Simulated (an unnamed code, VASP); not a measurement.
**Two plane-wave programs on K**

POSCAR

```
K
1.0
    4.0733653181      0.0000000000      0.0000000000
    0.0000000000      4.3104394900      0.0000000000
    0.0000000000      0.0000000000      4.3104394900
K
1
Direct
    0.0000000000      0.0000000000      0.0000000000
```

File INCAR.step1:

```
PREC = Accurate ; ENCUT = 520
ISMEAR = 0 ; SIGMA = 0.15
LREAL = False ; LASPH = True
NELM = 60 ; NBANDS = 10
GGA = PE ; ALGO = Normal
EDIFF = 1E-4 ; LWAVE = True
LCHARG = False
```

INCAR.step2

```
PREC = Accurate ; ENCUT = 520
EDIFF = 1E-6 ; ISMEAR = 0
SIGMA = 0.15 ; LREAL = False
LASPH = True ; NELM = 60
ALGO = Normal ; ISIF = 2
LWAVE = False ; LCHARG = False
METAGGA = R2SCAN ; LMIXTAU = True
NBANDS = 10 ; ISTART = 1
```

The input KPOINTS:

```
regular mesh
0
Gamma
  10 10 10
```

Input for the unnamed code:

```yaml
crystal:
  lattice:
    - [4.0733653181, 0.0, 0.0]
    - [0.0, 4.31043949, 0.0]
    - [0.0, 0.0, 4.31043949]
  atoms:
    - { symbol: K, position: [0.0, 0.0, 0.0] }
basis:
  ecutwfc: 500
kpoints:
  mp_grid: { grid: [10, 10, 10] }
hamiltonian:
  xc: r2scan
scf:
  occupations: { method: gaussian, width: 0.15 }
output:
  forces: true
  stress: true
  eigenvalues: true
```

Change from the starting cell: normal strain along x -0.0550, normal strain along z +0.0000.

Alike in both runs: task single point; functional r2SCAN; k mesh 10 × 10 × 10; occupations gaussian, width 0.15 eV; no spin polarisation.

|  | VASP | unnamed code |
| --- | --- | --- |
| version | VASP 6.6.1 | unnamed code |
| potentials or method | VASP PAW PBE potentials, release 64 (K_sv) | scalar-relativistic, plane waves, PAW |
| plane-wave cutoff (eV) | 520 | 500 |
| valence electrons in the cell | 9 | 9 |

|  | VASP | unnamed code | unnamed code less VASP |
| --- | --- | --- | --- |
| gap on the k mesh at the Fermi level (eV) | none | none | - |
| pressure (GPa) | 0.1 | 0.2 | +0.02 |
| traceless stress, the component that is largest in VASP (GPa) | 0.45 | 0.45 | -0.002 |

VASP's potentials were made for PBE, not for r2SCAN. A gap of «none» marks a metal or a gap that the smearing closes.

Time and hardware:

|  | unnamed code | VASP |
| --- | --- | --- |
| wall time | 2.5 s | not given |
| run on | 1 thread | 1 core |
| processor | AMD EPYC 9R45 (Zen 5) | Intel Xeon 6975P-C (Granite Rapids) |
| launch command | `dft run input.yaml --threads 1 --pin off --max-ram 2048MiB --backend cpu --events-out ev --progress --plain --runs-dir out` | `mpirun -np 1 vasp_std > vasp.out` |

Each time is that of a single run on a host shared with other jobs, which can slow it. A run may also have computed things that aren't shown. The unnamed code was a development build. These times show the scale of the cost.
